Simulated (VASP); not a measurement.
# Ir (P6_3/mmc) in VASP: notebook

Ir is run at these levels: LDA; tasks: single point.

Everything below comes from runs of VASP 6.6.1. Logs are shortened: lines on timing, memory, paths and dates and some standing lists are left out, and cuts for length are marked.

### 1 The cell of the first run

It takes space group P6_3/mmc (No. 194, hexagonal). The conventional cell has a = 2.705 Å, b = 2.705 Å, c = 4.386 Å, α = 90.00°, β = 90.00°, γ = 120.00°. Ir (site symmetry -6m2) has 12 Ir at 2.69 to 2.71 Å within 3.6 Å.

This isn't the form of Ir at room conditions, which is fcc.

### 2 Single point, LDA, collinear spin (13.90 Å³/atom)

INCAR

```
PREC = Accurate
ENCUT = 560
EDIFF = 1E-6
ISMEAR = 0
SIGMA = 0.15
LREAL = False
LASPH = True
NELM = 200
ALGO = Normal
ISIF = 2
LWAVE = False
LCHARG = True
ISPIN = 2
MAGMOM = 0.8 0.8
LORBIT = 11
NUPDOWN = 1.6
LMAXMIX = 4
LELF = True
LVHAR = True
NBANDS = 28
GGA_COMPAT = False
```

KPOINTS

```
regular mesh
0
Gamma
  21 21 12
```

POSCAR

```
Ir
1.0
    2.7052421934      0.0000000000      0.0000000000
   -1.3526210967      2.3428084629      0.0000000000
    0.0000000000      0.0000000000      4.3862377053
Ir
2
Direct
    0.6666666667      0.3333333333      0.7500000000
    0.3333333333      0.6666666667      0.2500000000
```

Potentials or basis: VASP PAW LDA potentials, release 64 (Ir_sv_GW).

Started as:

```bash
cat potpaw_LDA.64/Ir_sv_GW/POTCAR > POTCAR
mpirun -np 1 vasp_std > vasp.out
```

OUTCAR:

```text
PREC = Accurate
   ENCUT = 560
   EDIFF = 1E-6
   ISMEAR = 0
   LREAL = False
   LASPH = True
   NELM = 200
   ISIF = 2
   ISPIN = 2
   LORBIT = 11
   NUPDOWN = 1.6

 ion  position               nearest neighbor table
   1  0.667  0.333  0.750-   2 2.69   2 2.69   2 2.69   2 2.69   2 2.69   2 2.69
   2  0.333  0.667  0.250-   1 2.69   1 2.69   1 2.69   1 2.69   1 2.69   1 2.69

  LATTYP: Found a hexagonal cell.
 ALAT       =     2.7052421934
 C/A-ratio  =     1.6213844794

  Lattice vectors:

 A1 = (   2.7052421934,   0.0000000000,   0.0000000000)
 A2 = (  -1.3526210967,   2.3428084629,   0.0000000000)
 A3 = (   0.0000000000,   0.0000000000,   4.3862377053)

Analysis of symmetry for initial positions (statically):
=====================================================================
 Subroutine PRICEL returns:
 Original cell was already a primitive cell.

 Routine SETGRP: Setting up the symmetry group for a
 hexagonal supercell.

 Subroutine GETGRP returns: Found 24 space group operations
 (whereof 12 operations were pure point group operations)
 out of a pool of 24 trial point group operations.

The static configuration has the point symmetry D_3d.
 The point group associated with its full space group is D_6h.

Analysis of symmetry for dynamics (positions and initial velocities):
=====================================================================
 Subroutine PRICEL returns:
 Original cell was already a primitive cell.

 Routine SETGRP: Setting up the symmetry group for a
 hexagonal supercell.

 Subroutine GETGRP returns: Found 24 space group operations
 (whereof 12 operations were pure point group operations)
 out of a pool of 24 trial point group operations.

The dynamic configuration has the point symmetry D_3d.
 The point group associated with its full space group is D_6h.

Analysis of structural, dynamic, and magnetic symmetry:
=====================================================================
 Subroutine PRICEL returns:
 Original cell was already a primitive cell.

 Routine SETGRP: Setting up the symmetry group for a
 hexagonal supercell.

 Subroutine GETGRP returns: Found 24 space group operations
 (whereof 12 operations were pure point group operations)
 out of a pool of 24 trial point group operations.

The overall configuration has the point symmetry D_3d.
 The point group associated with its full space group is D_6h.

 Subroutine INISYM returns: Found 24 space group operations
 (whereof 12 operations are pure point group operations),
 and found     1 'primitive' translations

----------------------------------------------------------------------------------------

                                     Primitive cell

  volume of cell :      27.7994

  direct lattice vectors                    reciprocal lattice vectors
     2.705242193  0.000000000  0.000000000     0.369652670  0.213419069  0.000000000
    -1.352621097  2.342808463  0.000000000     0.000000000  0.426838137  0.000000000
     0.000000000  0.000000000  4.386237705     0.000000000  0.000000000  0.227985820

  length of vectors
     2.705242193  2.705242193  4.386237705     0.426838137  0.426838137  0.227985820

  position of ions in fractional coordinates (direct lattice)
     0.666666667  0.333333333  0.750000000
     0.333333333  0.666666667  0.250000000

  ion indices of the primitive-cell ions
   primitive index   ion index
                 1           1
                 2           2

----------------------------------------------------------------------------------------

 KPOINTS: regular mesh

Automatic generation of k-mesh.
 Grid dimensions read from file:
 generate k-points for:   21   21   12

 Generating k-lattice:

  Cartesian coordinates                     Fractional coordinates (reciprocal lattice)
     0.017602508  0.010162813  0.000000000     0.047619048  0.000000000  0.000000000
     0.000000000  0.020325626  0.000000000     0.000000000  0.047619048  0.000000000
     0.000000000  0.000000000  0.018998818     0.000000000  0.000000000  0.083333333

  Length of vectors
     0.020325626  0.020325626  0.018998818

  Shift w.r.t. Gamma in fractional coordinates (k-lattice)
     0.000000000  0.000000000  0.000000000

 Subroutine IBZKPT returns following result:
 ===========================================

 Found    336 irreducible k-points:

 Following reciprocal coordinates:
            Coordinates               Weight
  0.000000  0.000000  0.000000      1.000000
  0.047619  0.000000  0.000000      6.000000
  0.095238  0.000000  0.000000      6.000000
  0.142857  0.000000  0.000000      6.000000
  0.190476  0.000000  0.000000      6.000000
  0.238095  0.000000  0.000000      6.000000
[... 16 lines left out ...]
  0.142857  0.095238  0.000000     12.000000
  0.190476  0.095238  0.000000     12.000000
 [... further k-points ...]
   k-points           NKPTS =    336   k-points in BZ     NKDIM =    336   number of bands    NBANDS=     28
[... 77 lines left out ...]
      1     -79.7059      1.00000
      2     -79.6307      1.00000
      3     -37.2583      1.00000
      4     -36.5204      1.00000
      5     -36.5204      1.00000
      6     -36.3956      1.00000
[... 20 lines left out ...]
     27      34.9097      0.00000
     28      34.9097      0.00000

 k-point     2 :       0.0476    0.0000    0.0000
  band No.  band energies     occupation
      1     -79.7044      1.00000
      2     -79.6300      1.00000
      3     -37.2523      1.00000
      4     -36.5342      1.00000
      5     -36.5251      1.00000
      6     -36.4100      1.00000
[... 20 lines left out ...]
     27      33.9741      0.00000
     28      35.0152      0.00000

 k-point     3 :       0.0952    0.0000    0.0000
  band No.  band energies     occupation
      1     -79.7002      1.00000
      2     -79.6280      1.00000
      3     -37.2343      1.00000
      4     -36.5756      1.00000
      5     -36.5384      1.00000
      6     -36.4531      1.00000
[... 616 lines left out ...]
      3     -37.1507      1.00000
      4     -36.7362      1.00000
      5     -36.6721      1.00000
      6     -36.5644      1.00000
[... 20 lines left out ...]
     27      32.7823      0.00000
     28      36.7257      0.00000

 k-point    24 :       0.1905    0.0952    0.0000
  band No.  band energies     occupation
      1     -79.6725      1.00000
      2     -79.6166      1.00000
      3     -37.1052      1.00000
      4     -36.8195      1.00000
      5     -36.7460      1.00000
      6     -36.6052      1.00000
[... 20 lines left out ...]
     27      33.5745      0.00000
     28      35.9145      0.00000

 [... further k-points ...]

 spin component 2

 k-point     1 :       0.0000    0.0000    0.0000
  band No.  band energies     occupation
      1     -79.3157      1.00000
      2     -79.2406      1.00000
      3     -36.7913      1.00000
      4     -36.0655      1.00000
      5     -36.0655      1.00000
      6     -35.9404      1.00000
[... 20 lines left out ...]
     27      35.1543      0.00000
     28      35.1543      0.00000

 k-point     2 :       0.0476    0.0000    0.0000
  band No.  band energies     occupation
      1     -79.3141      1.00000
      2     -79.2398      1.00000
      3     -36.7853      1.00000
      4     -36.0795      1.00000
      5     -36.0703      1.00000
      6     -35.9549      1.00000
[... 20 lines left out ...]
     27      34.2496      0.00000
     28      35.2598      0.00000

 k-point     3 :       0.0952    0.0000    0.0000
  band No.  band energies     occupation
      1     -79.3100      1.00000
      2     -79.2378      1.00000
      3     -36.7672      1.00000
      4     -36.1211      1.00000
      5     -36.0837      1.00000
      6     -35.9982      1.00000
[... 616 lines left out ...]
      3     -36.6830      1.00000
      4     -36.2826      1.00000
      5     -36.2184      1.00000
      6     -36.1099      1.00000
[... 20 lines left out ...]
     27      33.0147      0.00000
     28      36.9885      0.00000

 k-point    24 :       0.1905    0.0952    0.0000
  band No.  band energies     occupation
      1     -79.2823      1.00000
      2     -79.2265      1.00000
      3     -36.6371      1.00000
      4     -36.3665      1.00000
      5     -36.2927      1.00000
      6     -36.1509      1.00000
[... 20 lines left out ...]
     27      33.8188      0.00000
     28      36.1931      0.00000

 [... further k-points ...]

------------------------ aborting loop because EDIFF is reached ----------------------------------------

  FORCE on cell =-STRESS in cart. coord.  units (eV):
  Direction    XX          YY          ZZ          XY          YZ          ZX
  --------------------------------------------------------------------------------------
  -------------------------------------------------------------------------------------
  Total        0.9467048      0.9467048      0.9229677     -0.0000000      0.0000000      0.0000000
  in kB       54.5619723     54.5619723     53.1939173     -0.0000000      0.0000000      0.0000000
  external PRESSURE =      54.1059540 kB  Pullay stress =       0.0000000 kB

 VOLUME and BASIS-vectors are now :
 -----------------------------------------------------------------------------
  energy-cutoff  :      560.00
  volume of cell :       27.80
      direct lattice vectors                 reciprocal lattice vectors
     2.705242193  0.000000000  0.000000000     0.369652670  0.213419069  0.000000000
    -1.352621097  2.342808463  0.000000000     0.000000000  0.426838137  0.000000000
     0.000000000  0.000000000  4.386237705     0.000000000  0.000000000  0.227985820

 POSITION                                       TOTAL-FORCE (eV/Angst)
 -----------------------------------------------------------------------------------
      1.35262      0.78094      3.28968        -0.000000      0.000000      0.000000
     -0.00000      1.56187      1.09656         0.000000      0.000000      0.000000
 -----------------------------------------------------------------------------------
    total drift:                               -0.000000      0.000000     -0.000000

  FREE ENERGIE OF THE ION-ELECTRON SYSTEM (eV)
  ---------------------------------------------------
  free  energy   TOTEN  =       -21.2757216063 eV

  energy  without entropy=      -21.2493993260  energy(sigma->0) =      -21.26256047

 total charge

# of ion       s       p       d       f       tot
--------------------------------------------------
    1        3.892   6.116   6.334   0.026  16.369
    2        3.892   6.116   6.334   0.026  16.369
--------------------------------------------------
tot          7.784  12.232  12.668   0.053  32.737

 magnetization (x)

# of ion       s       p       d       f       tot
--------------------------------------------------
    1        0.032   0.006   0.747   0.003   0.788
    2        0.032   0.006   0.747   0.003   0.788
--------------------------------------------------
tot          0.064   0.011   1.495   0.006   1.576
```

Run time: 9.2 min. Hardware: 1 thread of Intel Xeon Platinum 8375C at 2.90GHz (Ice Lake), shared host; peak memory 0.47 GiB.

What came out:

```yaml
Free_energy: -21.2757 eV
Pressure: 5.4 GPa
Net_moment: 1.60 μB per cell
Site_moments: Ir +0.79 μB
Valence_electrons_inside_the_program's_atomic_spheres: Ir 16.37
```

Caveat: the cell stands under pressure; spin-orbit coupling is left out, which moves the levels of the heavy elements; the total moment is fixed, so each spin has its own Fermi level and the state may be an excited one.

### 3 Single point, LDA, collinear spin (11.40 Å³/atom)

This run uses another cell than the first one, of 11.40 Å³/atom.

INCAR

```
ALGO     = Normal         # electronic algorithm
EDIFF    = 1E-6           # SCF threshold, eV
ENCUT    = 520            # plane-wave cutoff, eV
GGA      = CA             # functional
ISIF     = 2              # what is computed and relaxed
ISMEAR   = 0              # smearing method
ISPIN    = 2              # spin polarisation
LASPH    = T              # aspherical terms in the spheres
LCHARG   = T              # write CHGCAR
LELF     = T              # ELF
LMAXMIX  = 4              # l up to which the mixer works
LORBIT   = 11             # projections on sites
LREAL    = F              # projectors in reciprocal space
LVHAR    = T            
LWAVE    = F              # write WAVECAR
MAGMOM   = 0.6 0.6        # initial moments
NBANDS   = 20             # bands
NELM     = 150            # most SCF steps
NUPDOWN  = 1.2            # fixed moment
PREC     = Accurate       # precision mode
SIGMA    = 0.15           # smearing width, eV
```

KPOINTS

```
k-points
0
Gamma
  21 21 12
```

POSCAR

```
Ir
1.0
    2.5320989223      0.0000000000      0.0000000000
   -1.2660494611      2.1928619916      0.0000000000
    0.0000000000      0.0000000000      4.1055058928
Ir
2
Direct
    0.6666666667      0.3333333333      0.7500000000
    0.3333333333      0.6666666667      0.2500000000
```

Potentials or basis: VASP PAW LDA potentials, release 64 (Ir).

Started as:

```bash
cat potpaw_LDA.64/Ir/POTCAR > POTCAR
mpirun -np 1 vasp_std > vasp.out
```

Run time: 4.9 min. Hardware: 1 thread of AMD EPYC 7R13, shared host; peak memory 0.31 GiB.

It converged, with:

* Free energy: -18.3536 eV
* Pressure: 141.8 GPa
* Net moment: 1.20 μB per cell
* Site moments: Ir +0.58 μB

Stress tensor (GPa, compression positive):
```
141.04   0.00   0.00
  0.00 141.04   0.00
  0.00   0.00 143.18
```

Caveat: the cell stands under pressure; spin-orbit coupling is left out, which moves the levels of the heavy elements; the total moment is fixed, so each spin has its own Fermi level and the state may be an excited one.

### 4 Single point, LDA, collinear spin (11.40 Å³/atom)

This run uses another cell than the first one, of 11.40 Å³/atom.

INCAR

```
SYSTEM = Ir
ALGO = Fast
EDIFF = 1E-6
ENCUT = 520
GGA = CA
ISIF = 2
ISMEAR = 0
ISPIN = 2
LASPH = .True.
LCHARG = .False.
LMAXMIX = 4
LORBIT = 11
LREAL = .False.
LWAVE = .False.
MAGMOM = 0.2 0.2
NBANDS = 20
NELM = 150
NUPDOWN = 0.4
PREC = Accurate
SIGMA = 0.15
```

KPOINTS

```
k-points
0
Gamma
  21 21 12
  0 0 0
```

POSCAR is that of step 3.

Started as:

```bash
cat potpaw_LDA.64/Ir/POTCAR > POTCAR
mpirun -np 1 vasp_std > vasp.out
```

Wall time 5.8 min (1 thread of AMD EPYC 7R13, shared host); peak memory 0.3 GiB.

It converged, with:

| Quantity | Value |
| --- | --- |
| Free energy | -18.6587 eV |
| Pressure | 137.1 GPa |
| Net moment | 0.40 μB per cell |
| Site moments | Ir +0.19 μB |

Stress tensor (GPa, compression positive):
```
136.03   0.00   0.00
  0.00 136.03   0.00
  0.00   0.00 139.36
```

Caveat: the cell stands under pressure; spin-orbit coupling is left out, which moves the levels of the heavy elements; the total moment is fixed, so each spin has its own Fermi level and the state may be an excited one.

### 5 Single point, LDA, collinear spin (13.90 Å³/atom)

INCAR

```
SYSTEM = Ir
PREC     = Accurate       ! precision mode
ENCUT    = 560            ! plane-wave cutoff, eV
EDIFF    = 1E-6           ! SCF threshold, eV
ISMEAR   = 0              ! smearing method
SIGMA    = 0.15           ! smearing width, eV
LREAL    = .FALSE.        ! projectors in reciprocal space
LASPH    = .TRUE.         ! aspherical terms in the spheres
NELM     = 200            ! most SCF steps
ALGO     = Normal         ! electronic algorithm
ISIF     = 2              ! what is computed and relaxed
LWAVE    = .FALSE.        ! write WAVECAR
LCHARG   = .FALSE.        ! write CHGCAR
ISPIN    = 2              ! spin polarisation
MAGMOM   = 0.4 0.4        ! initial moments
LORBIT   = 11             ! projections on sites
NUPDOWN  = 0.8            ! fixed moment
LMAXMIX  = 4              ! l up to which the mixer works
NBANDS   = 28             ! bands
GGA_COMPAT= .FALSE.
```

KPOINTS

```
Automatic mesh
0
G
  21 21 12
  0 0 0
```

POSCAR

```
Ir
1.0
    2.7052421934      0.0000000000      0.0000000000
   -1.3526210967      2.3428084629      0.0000000000
    0.0000000000      0.0000000000      4.3862377053
Ir
2
Direct
    0.6666666667      0.3333333333      0.7500000000
    0.3333333333      0.6666666667      0.2500000000
```

Potentials or basis: VASP PAW LDA potentials, release 64 (Ir_sv_GW).

Started as:

```bash
cat potpaw_LDA.64/Ir_sv_GW/POTCAR > POTCAR
mpirun -np 1 vasp_std > vasp.out
```

Run time: 7.4 min. Hardware: 1 thread of Intel Xeon Platinum 8259CL at 2.50GHz (Skylake/Cascade Lake), shared host; peak memory 0.47 GiB.

The run converged. Its results:

| Property | Result |
| --- | --- |
| Free energy | -21.5690 eV |
| Pressure | 1.1 GPa |
| Net moment | 0.80 μB per cell |
| Site moments | Ir +0.40 μB |
| Valence electrons inside the program's atomic spheres | Ir 16.36 |

Stress tensor (GPa, compression positive):
```
1.36 0.00 0.00
0.00 1.36 0.00
0.00 0.00 0.68
```

Caveat: spin-orbit coupling is left out, which moves the levels of the heavy elements; the total moment is fixed, so each spin has its own Fermi level and the state may be an excited one.

### 6 Single point, LDA, collinear spin (13.90 Å³/atom)

INCAR

```
SYSTEM = Ir
ALGO = Normal
EDIFF = 1E-6
ENCUT = 560
GGA_COMPAT = .FALSE.
ISIF = 2
ISMEAR = 0
ISPIN = 2
LASPH = .TRUE.
LCHARG = .FALSE.
LMAXMIX = 4
LORBIT = 11
LREAL = .FALSE.
LWAVE = .FALSE.
MAGMOM = 0.6 0.6
NBANDS = 28
NELM = 200
NUPDOWN = 1.2
PREC = Accurate
SIGMA = 0.15
```

KPOINTS

```
k-points
0
G
  21 21 12
  0 0 0
```

POSCAR is that of step 5.

Potentials or basis: VASP PAW LDA potentials, release 64 (Ir_sv_GW).

Started as:

```bash
cat potpaw_LDA.64/Ir_sv_GW/POTCAR > POTCAR
mpirun -np 1 vasp_std > vasp.out
```

Wall time 4.2 min (1 thread of AMD EPYC 9R45 (Zen 5), shared host); peak memory 0.44 GiB.

It converged, with:

```yaml
Free_energy: -21.4489 eV
Pressure: 2.9 GPa
Net_moment: 1.20 μB per cell
Site_moments: Ir +0.59 μB
Valence_electrons_inside_the_program's_atomic_spheres: Ir 16.36
```

Stress tensor (GPa, compression positive):
```
3.09 0.00 0.00
0.00 3.09 0.00
0.00 0.00 2.48
```

Caveat: spin-orbit coupling is left out, which moves the levels of the heavy elements; the total moment is fixed, so each spin has its own Fermi level and the state may be an excited one.

### 7 The runs side by side

```csv
potentials or basis,fixed moment (μB),cell,cutoff (eV),pressure (GPa),moment (μB)
"VASP PAW LDA potentials, release 64 (Ir_sv_GW)",1.6,"a = 2.705, b = 2.705, c = 4.386 Å, angles 90.0, 90.0, 120.0°, 2 atoms",560,5.4,1.60
"VASP PAW LDA potentials, release 64 (Ir)",1.2,"a = 2.532, b = 2.532, c = 4.106 Å, angles 90.0, 90.0, 120.0°, 2 atoms",520,141.8,1.20
"VASP PAW LDA potentials, release 64 (Ir)",0.4,"a = 2.532, b = 2.532, c = 4.106 Å, angles 90.0, 90.0, 120.0°, 2 atoms",520,137.1,0.40
"VASP PAW LDA potentials, release 64 (Ir_sv_GW)",0.8,"a = 2.705, b = 2.705, c = 4.386 Å, angles 90.0, 90.0, 120.0°, 2 atoms",560,1.1,0.80
"VASP PAW LDA potentials, release 64 (Ir_sv_GW)",1.2,"a = 2.705, b = 2.705, c = 4.386 Å, angles 90.0, 90.0, 120.0°, 2 atoms",560,2.9,1.20
```

Alike in all rows: task single point; level LDA; spin collinear; k mesh 21 × 21 × 12; smearing gaussian 0.15 eV.

Caveats: spin-orbit coupling is left out, which moves the levels of the heavy elements; the total moment is fixed, so each spin has its own Fermi level and the state may be an excited one; the cell stands under pressure (at least some runs).

Total energies depend on the potentials used, so only differences within one code and one set of settings carry meaning.
